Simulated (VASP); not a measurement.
# GaP: single point with PBE+D3(BJ)

The system is GaP, a slab with vacuum.

```
Ga P
1.0
     3.73700    0.00000    0.00000
    -1.86850    3.23634    0.00000
     0.00000    0.00000   28.00000
Ga P
1 1
Cartesian
  0.0000 2.1576 14.2855
  1.8685 1.0788 13.7145
```

```
Program             : VASP 6.6.1
Task                : single point
Functional          : PBE
Dispersion          : D3(BJ)
Potentials or basis : VASP PAW PBE potentials, release 64 (Ga_d, P)
Cutoff              : 400 eV
k mesh              : 9 × 9 × 1
Occupations         : gaussian, width 0.02 eV
Spin                : no spin polarisation
```

| Item | Value |
| --- | --- |
| Largest force | 0.067 eV/Å |
| Band gap on the k mesh | 1.94 eV (least direct gap 2.10 eV) |
| Dispersion energy per atom | -0.140 eV |

Forces in eV/Å, atoms in the order of the input:
```
Ga   0.000  0.000 -0.067
P    0.000  0.000  0.067
```

Levels at points of the mesh, in eV from the valence-band top:
```csv
k point,band 7,band 8,band 9,band 10,band 11,band 12
"(0.00, 0.00, 0.00)",-2.77,0.00,0.00,2.58,3.53,4.68
```

Wall time 63 s on 1 thread of Intel Xeon 8481C (shared host), peak memory 0.34 GiB.
